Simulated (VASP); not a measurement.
# GaFeO (P1) in VASP: single point with PBE+U

Aim: the single point of GaFeO with PBE+U.

Everything below comes from runs of VASP 6.6.1. Logs are shortened: lines on timing, memory, paths and dates and some standing lists are left out, and cuts for length are marked.

## (1) The cell of the first run

The typed cell holds 6 atoms: a = 3.312 Å, b = 3.302 Å, c = 6.993 Å, α = 90.11°, β = 90.10°, γ = 89.72°.

## (2) Single point, PBE+U, collinear spin, antiferromagnetic start

INCAR

```
PREC     = Accurate       # precision mode
ENCUT    = 520            # plane-wave cutoff, eV
EDIFF    = 1E-6           # SCF threshold, eV
ISMEAR   = 0              # smearing method
SIGMA    = 0.2434         # smearing width, eV
LREAL    = F              # projectors in reciprocal space
LASPH    = T              # aspherical terms in the spheres
NELM     = 150            # most SCF steps
ALGO     = Normal         # electronic algorithm
ISIF     = 2              # what is computed and relaxed
LWAVE    = F              # write WAVECAR
LCHARG   = F              # write CHGCAR
ISPIN    = 2              # spin polarisation
MAGMOM   = 4 -4 0 0 0 0   # initial moments
LORBIT   = 11             # projections on sites
LMAXMIX  = 4              # l up to which the mixer works
LDAU     = T              # DFT+U
LDAUTYPE = 2            
LDAUL    = 2 -1 -1        # shell
LDAUU    = 6.34 0 0       # U, eV
LDAUJ    = 0 0 0        
LDAUPRINT= 1            
GGA      = PE             # functional
NBANDS   = 40             # bands
NELECT   = 53.0
```

KPOINTS

```
Automatic mesh
0
Gamma
  5 5 3
  0.5 0 0
```

POSCAR

```
GaFeO
1.0
    3.3124690000      0.0080400000     -0.0028200000
    0.0080180000      3.3015620000     -0.0031470000
   -0.0059760000     -0.0066860000      6.9925950000
Fe O Ga
2 2 2
Direct
    0.9927390000      0.5030500000      0.0702070000
    0.5045260000      0.0109960000      0.9265550000
    0.0064980000      0.9982080000      0.9412870000
    0.5000610000      0.4841730000      0.0700610000
    0.9897900000      0.9961320000      0.2989590000
    0.4974940000      0.5096760000      0.7029450000
```

Potentials or basis: VASP PAW PBE potentials, release 64 (Fe, O, Ga_d).

Launch:

```bash
$ cat potpaw_PBE.64/Fe/POTCAR potpaw_PBE.64/O/POTCAR potpaw_PBE.64/Ga_d/POTCAR > POTCAR
$ mpirun -np 1 vasp_std > vasp.out
```

OUTCAR:

```text
PREC = Accurate
   ENCUT = 520
   EDIFF = 1E-6
   ISMEAR = 0
   LREAL = F
   LASPH = T
   NELM = 150
   ISIF = 2
   ISPIN = 2
   LORBIT = 11
   GGA = PE
   NELECT = 53.0

 ion  position               nearest neighbor table
   1  0.993  0.503  0.070-   4 1.63   4 1.68   3 1.87   3 1.89   5 2.28   5 2.32   2 2.51   2 2.53
                             2 2.55   2 2.60
   2  0.505  0.011  0.927-   3 1.65   3 1.67   4 1.86   4 2.01   6 2.27   6 2.27   1 2.51   1 2.53
                             1 2.55   1 2.60
   3  0.006  0.998  0.941-   2 1.65   2 1.67   1 1.87   1 1.89
   4  0.500  0.484  0.070-   1 1.63   1 1.68   2 1.86   2 2.01
   5  0.990  0.996  0.299-   1 2.28   1 2.32
   6  0.497  0.510  0.703-   2 2.27   2 2.27

  LATTYP: Found a triclinic cell.
 ALAT       =     3.3124799577
 B/A-ratio  =     2.3343204849
 C/A-ratio  =     0.9967073848
 COS(alpha) =     0.0003519502
 COS(beta)  =     0.0048565189
 COS(gamma) =     0.4268453671

  Lattice vectors:

 A1 = (  -3.3124690000,  -0.0080400000,   0.0028200000)
 A2 = (  -3.3064930000,  -0.0013540000,  -6.9897750000)
 A3 = (  -0.0080180000,  -3.3015620000,   0.0031470000)

Analysis of symmetry for initial positions (statically):
=====================================================================
 Subroutine PRICEL returns:
 Original cell was already a primitive cell.

 Routine SETGRP: Setting up the symmetry group for a
 triclinic supercell.

 Subroutine GETGRP returns: Found  1 space group operations
 (whereof  1 operations were pure point group operations)
 out of a pool of  2 trial point group operations.

The static configuration has the point symmetry C_1 .

Analysis of symmetry for dynamics (positions and initial velocities):
=====================================================================
 Subroutine PRICEL returns:
 Original cell was already a primitive cell.

 Routine SETGRP: Setting up the symmetry group for a
 triclinic supercell.

 Subroutine GETGRP returns: Found  1 space group operations
 (whereof  1 operations were pure point group operations)
 out of a pool of  2 trial point group operations.

The dynamic configuration has the point symmetry C_1 .

Analysis of structural, dynamic, and magnetic symmetry:
=====================================================================
 Subroutine PRICEL returns:
 Original cell was already a primitive cell.

 Routine SETGRP: Setting up the symmetry group for a
 triclinic supercell.

 Subroutine GETGRP returns: Found  1 space group operations
 (whereof  1 operations were pure point group operations)
 out of a pool of  2 trial point group operations.

The overall configuration has the point symmetry C_1 .

 Subroutine INISYM returns: Found  1 space group operations
 (whereof  1 operations are pure point group operations),
 and found     1 'primitive' translations

----------------------------------------------------------------------------------------

                                     Primitive cell

  volume of cell :      76.4727

  direct lattice vectors                    reciprocal lattice vectors
     3.312469000  0.008040000 -0.002820000     0.301891616 -0.000732913  0.000257301
     0.008018000  3.301562000 -0.003147000    -0.000734924  0.302888997  0.000288981
    -0.005976000 -0.006686000  6.992595000     0.000121417  0.000136019  0.143008659

  length of vectors
     3.312479958  3.301573236  6.992600750     0.301892615  0.302890026  0.143008775

  position of ions in fractional coordinates (direct lattice)
     0.992739000  0.503050000  0.070207000
[... 122 lines left out ...]
 Gauss-broadening in eV      SIGMA  =   0.24
  energy-cutoff  :      520.00
  volume of cell :       76.47
 maximum number of plane-waves:      2074
 NGX is ok and might be reduce to    28
   NGX = 13   NGY = 13   NGZ = 27

 number of electron      52.9999999 magnetization       0.0838577

atom =   1  type =  1  l = 2

 onsite density matrix

spin component  1

  1.0344 -0.0026 -0.0008 -0.0021  0.0004
 -0.0026  0.9820  0.0001  0.0007  0.0006
 -0.0008  0.0001  0.9964 -0.0005 -0.0464
 -0.0021  0.0007 -0.0005  1.0222  0.0016
  0.0004  0.0006 -0.0464  0.0016  1.1679

spin component  2

  0.1083  0.0475  0.0020 -0.0012  0.0030
  0.0475  0.8845  0.0708 -0.0059  0.0178
  0.0020  0.0708  0.2029  0.0033 -0.1711
 -0.0012 -0.0059  0.0033  0.0957 -0.0013
  0.0030  0.0178 -0.1711 -0.0013  0.3679

 occupancies and eigenvectors

  o =  0.0884  v =  0.0000  0.0000  0.0000  0.0000  0.0000  0.0308 -0.0864  0.7985 -0.3338  0.4926      0.0000  0.0000  0.0000  0.0000  0.0000  0.0000  0.0000  0.0000  0.0000  0.0000
  o =  0.0965  v =  0.0000  0.0000  0.0000  0.0000  0.0000 -0.1162  0.0287 -0.2744 -0.9374 -0.1782      0.0000  0.0000  0.0000  0.0000  0.0000  0.0000  0.0000  0.0000  0.0000  0.0000
  o =  0.1055  v =  0.0000  0.0000  0.0000  0.0000  0.0000  0.9909 -0.0549 -0.0575 -0.0990 -0.0456      0.0000  0.0000  0.0000  0.0000  0.0000  0.0000  0.0000  0.0000  0.0000  0.0000
  o =  0.4742  v =  0.0000  0.0000  0.0000  0.0000  0.0000  0.0108  0.0519 -0.5230 -0.0083  0.8506      0.0000  0.0000  0.0000  0.0000  0.0000  0.0000  0.0000  0.0000  0.0000  0.0000
  o =  0.8947  v =  0.0000  0.0000  0.0000  0.0000  0.0000 -0.0602 -0.9930 -0.1016  0.0070 -0.0010      0.0000  0.0000  0.0000  0.0000  0.0000  0.0000  0.0000  0.0000  0.0000  0.0000
  o =  0.9819  v =  0.0482  0.9965 -0.0631 -0.0155 -0.0188  0.0000  0.0000  0.0000  0.0000  0.0000      0.0000  0.0000  0.0000  0.0000  0.0000  0.0000  0.0000  0.0000  0.0000  0.0000
  o =  0.9846  v =  0.0175  0.0651  0.9672  0.0023  0.2448  0.0000  0.0000  0.0000  0.0000  0.0000      0.0000  0.0000  0.0000  0.0000  0.0000  0.0000  0.0000  0.0000  0.0000  0.0000
  o =  1.0219  v =  0.1675  0.0068 -0.0028  0.9858 -0.0120  0.0000  0.0000  0.0000  0.0000  0.0000      0.0000  0.0000  0.0000  0.0000  0.0000  0.0000  0.0000  0.0000  0.0000  0.0000
  o =  1.0349  v =  0.9845 -0.0511 -0.0127 -0.1671 -0.0050  0.0000  0.0000  0.0000  0.0000  0.0000      0.0000  0.0000  0.0000  0.0000  0.0000  0.0000  0.0000  0.0000  0.0000  0.0000
  o =  1.1797  v = -0.0037 -0.0027  0.2456 -0.0105 -0.9693  0.0000  0.0000  0.0000  0.0000  0.0000      0.0000  0.0000  0.0000  0.0000  0.0000  0.0000  0.0000  0.0000  0.0000  0.0000

atom =   2  type =  1  l = 2

 onsite density matrix

spin component  1

  0.1031  0.0117 -0.0059  0.0027  0.0013
  0.0117  0.8181 -0.2205 -0.0096 -0.0581
 -0.0059 -0.2205  0.2605  0.0047 -0.1626
  0.0027 -0.0096  0.0047  0.0924 -0.0013
  0.0013 -0.0581 -0.1626 -0.0013  0.3576

spin component  2

  1.0283  0.0009 -0.0003  0.0034  0.0005
  0.0009  0.9829  0.0077  0.0004 -0.0106
 -0.0003  0.0077  1.0012  0.0001 -0.0558
  0.0034  0.0004  0.0001  1.0189 -0.0012
  0.0005 -0.0106 -0.0558 -0.0012  1.1562

 occupancies and eigenvectors

  o =  0.0774  v =  0.0352  0.2792  0.8034 -0.0345  0.5237  0.0000  0.0000  0.0000  0.0000  0.0000      0.0000  0.0000  0.0000  0.0000  0.0000  0.0000  0.0000  0.0000  0.0000  0.0000
  o =  0.0916  v =  0.2425 -0.0266 -0.0252 -0.9691 -0.0272  0.0000  0.0000  0.0000  0.0000  0.0000      0.0000  0.0000  0.0000  0.0000  0.0000  0.0000  0.0000  0.0000  0.0000  0.0000
  o =  0.1036  v =  0.9694 -0.0184 -0.0143  0.2439 -0.0172  0.0000  0.0000  0.0000  0.0000  0.0000      0.0000  0.0000  0.0000  0.0000  0.0000  0.0000  0.0000  0.0000  0.0000  0.0000
  o =  0.4640  v =  0.0058 -0.1699 -0.4964 -0.0049  0.8513  0.0000  0.0000  0.0000  0.0000  0.0000      0.0000  0.0000  0.0000  0.0000  0.0000  0.0000  0.0000  0.0000  0.0000  0.0000
  o =  0.8951  v = -0.0163 -0.9445  0.3277  0.0132  0.0028  0.0000  0.0000  0.0000  0.0000  0.0000      0.0000  0.0000  0.0000  0.0000  0.0000  0.0000  0.0000  0.0000  0.0000  0.0000
  o =  0.9786  v =  0.0000  0.0000  0.0000  0.0000  0.0000 -0.0161  0.7512 -0.6410 -0.0090 -0.1567      0.0000  0.0000  0.0000  0.0000  0.0000  0.0000  0.0000  0.0000  0.0000  0.0000
  o =  0.9867  v =  0.0000  0.0000  0.0000  0.0000  0.0000 -0.0123  0.6566  0.7032 -0.0002  0.2724      0.0000  0.0000  0.0000  0.0000  0.0000  0.0000  0.0000  0.0000  0.0000  0.0000
  o =  1.0178  v =  0.0000  0.0000  0.0000  0.0000  0.0000  0.3048  0.0001  0.0073 -0.9524 -0.0060      0.0000  0.0000  0.0000  0.0000  0.0000  0.0000  0.0000  0.0000  0.0000  0.0000
  o =  1.0294  v =  0.0000  0.0000  0.0000  0.0000  0.0000 -0.9522 -0.0213  0.0031 -0.3047  0.0002      0.0000  0.0000  0.0000  0.0000  0.0000  0.0000  0.0000  0.0000  0.0000  0.0000
  o =  1.1749  v =  0.0000  0.0000  0.0000  0.0000  0.0000 -0.0031  0.0644  0.3075  0.0074 -0.9493      0.0000  0.0000  0.0000  0.0000  0.0000  0.0000  0.0000  0.0000  0.0000  0.0000

 number of electron      52.9999999 magnetization      -0.0238968

 Free energy of the ion-electron system (eV)
  ---------------------------------------------------
  ext. energy  EPLUGINS =         0.00000000
  ---------------------------------------------------
  free energy    TOTEN  =       -27.57407315 eV

  energy without entropy =      -27.54149988  energy(sigma->0) =      -27.55778652

 E-fermi :   5.8644     XC(G=0): -11.0376

 val. band max:        5.8579992714   @ k =   0.5000  -0.0000  -0.0000
 cond. band min:       5.8755725561   @ k =   0.5000  -0.4000   0.3333
 fundamental gap:      0.0175732847
 Fermi energy:         5.8643855949

 spin component 1

 k-point     1 :       0.1000    0.0000    0.0000
  band No.  band energies     occupation
      1     -17.1844      1.00000
      2     -16.1900      1.00000
      3      -9.2092      1.00000
      4      -9.2054      1.00000
      5      -9.1831      1.00000
      6      -9.1603      1.00000
[... 1961 lines left out ...]
     37      15.0277      0.00000
     38      16.6441      0.00000

 [... further k-points ...]

 [bands above 38 left out]

------------------------ aborting loop because EDIFF is reached ----------------------------------------

  FORCE on cell =-STRESS in cart. coord.  units (eV):
  Direction    XX          YY          ZZ          XY          YZ          ZX
  --------------------------------------------------------------------------------------
  -------------------------------------------------------------------------------------
  Total       39.7493831     22.1084921     11.1585955      0.1685365      1.4125282      0.0808869
  in kB      832.7882514    463.1944202    233.7834340      3.5310029     29.5938411      1.6946588
  external PRESSURE =     509.9220352 kB  Pullay stress =       0.0000000 kB

 VOLUME and BASIS-vectors are now :
 -----------------------------------------------------------------------------
  energy-cutoff  :      520.00
  volume of cell :       76.47
      direct lattice vectors                 reciprocal lattice vectors
     3.312469000  0.008040000 -0.002820000     0.301891616 -0.000732913  0.000257301
     0.008018000  3.301562000 -0.003147000    -0.000734924  0.302888997  0.000288981
    -0.005976000 -0.006686000  6.992595000     0.000121417  0.000136019  0.143008659

 POSITION                                       TOTAL-FORCE (eV/Angst)
 -----------------------------------------------------------------------------------
      3.29203      1.66836      0.48655         1.388739      0.309733      1.869700
      1.66578      0.03417      6.47757         0.350174     -0.611235     -1.654163
      0.02390      3.28940      6.57888        -0.358240     -0.345697     -2.191284
      1.65990      1.60208      0.48697        -1.384713      0.566995      2.411175
      3.28485      3.29475      2.08457         0.039005      0.167025      4.727711
      1.64782      1.68203      4.91240        -0.034965     -0.086821     -5.163138
 -----------------------------------------------------------------------------------
    total drift:                               -0.000658      0.000409      0.000141

  FREE ENERGIE OF THE ION-ELECTRON SYSTEM (eV)
  ---------------------------------------------------
  free  energy   TOTEN  =       -27.5740731526 eV

  energy  without entropy=      -27.5414998789  energy(sigma->0) =      -27.55778652

 total charge

# of ion       s       p       d       tot
------------------------------------------
    1        0.581   0.966   6.795   8.342
    2        0.580   0.940   6.755   8.275
    3        1.589   3.665   0.000   5.254
    4        1.589   3.648   0.000   5.237
    5        1.108   0.434   9.964  11.505
    6        1.112   0.455   9.963  11.530
--------------------------------------------------
tot          6.559  10.108  33.477  50.144

 magnetization (x)

# of ion       s       p       d       tot
------------------------------------------
    1        0.031   0.028   3.525   3.585
    2       -0.031  -0.027  -3.538  -3.596
    3       -0.001  -0.021   0.000  -0.021
    4        0.000   0.011   0.000   0.012
    5        0.019  -0.057   0.002  -0.036
    6       -0.013   0.054  -0.004   0.037
--------------------------------------------------
tot          0.007  -0.013  -0.015  -0.020
```

Run time: 4.3 min. Hardware: 1 thread of Intel Xeon 6975P-C (Granite Rapids), shared host; peak memory 0.34 GiB.

Results:

```yaml
Free_energy: -27.5741 eV
Largest_force: 5.164 eV/Å
Net_moment: -0.02 μB per cell
Site_moments: Fe +3.58, -3.60; O -0.02, +0.01; Ga -0.04, +0.04 μB
Valence_electrons_inside_the_program's_atomic_spheres: Fe 8.34, 8.28; O 5.25, 5.24; Ga 11.51, 11.53
```

Forces in eV/Å, atoms in the order of the input:
```
Fe   1.389  0.310  1.870
Fe   0.350 -0.611 -1.654
O   -0.358 -0.346 -2.191
O   -1.385  0.567  2.411
Ga   0.039  0.167  4.728
Ga  -0.035 -0.087 -5.163
```

Levels at points of the mesh, in eV from the Fermi level:
Spin up:
| k point | band 23 | band 24 | band 25 | band 26 | band 27 | band 28 | band 29 | band 30 |
| --- | --- | --- | --- | --- | --- | --- | --- | --- |
| (0.50, 0.00, 0.00) | -3.49 | -3.42 | -1.36 | -1.30 | -0.14 | -0.07 | 1.28 | 2.43 |
Spin down:
| k point | band 23 | band 24 | band 25 | band 26 | band 27 | band 28 | band 29 | band 30 |
| --- | --- | --- | --- | --- | --- | --- | --- | --- |
| (0.50, 0.00, 0.00) | -3.71 | -3.59 | -1.55 | -1.11 | -0.27 | -0.01 | 1.30 | 2.98 |

Eigenvalues of the final occupation matrices:
| site | spin | trace | eigenvalues |
| --- | --- | --- | --- |
| site 1 d | 1 | 5.20 | 0.98 0.98 1.02 1.03 1.18 |
| site 1 d | 2 | 1.66 | 0.09 0.10 0.11 0.47 0.89 |
| site 2 d | 1 | 1.63 | 0.08 0.09 0.10 0.46 0.90 |
| site 2 d | 2 | 5.19 | 0.98 0.99 1.02 1.03 1.18 |

Caveat: the k points lie up to 0.38 Å⁻¹ apart; the cell carries a net charge on a neutralising background, which shifts energy and pressure; the cell is charged against a uniform background, so pressure and absolute levels hang on convention; forces of over 1 eV/Å act on the atoms, so gaps and moduli don't describe the material at rest.
